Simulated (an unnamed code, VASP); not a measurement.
# B in VASP and in the unnamed code

```xyz
2
Lattice="0.0000 2.0015 2.0015 2.0015 0.0000 2.0015 2.0015 2.0015 0.0000" Properties=species:S:1:pos:R:3 pbc="T T T"
B     0.5004    0.5004    0.5004
B     3.5026    3.5026    3.5026
```

Alike in both runs: task single point; functional LDA; k mesh 13 × 13 × 13; occupations fermi-dirac, width 0.1 eV; non-collinear spin, spin-orbit coupling.

|  | VASP | unnamed code |
| --- | --- | --- |
| version | VASP 6.6.1 | unnamed code |
| potentials or method | VASP PAW LDA potentials, release 64 (B), cutoff 520 eV | plane waves (420 eV) with PAW, fully relativistic with spin-orbit coupling |
| valence electrons in the cell | 6 | 6 |

|  | VASP | unnamed code | unnamed code less VASP |
| --- | --- | --- | --- |
| net moment per atom (μB) | 0.00 | 0.00 | 0.000 |

LDA's correlation is that of Perdew and Zunger in VASP and of Perdew and Wang (1992) in the unnamed code.
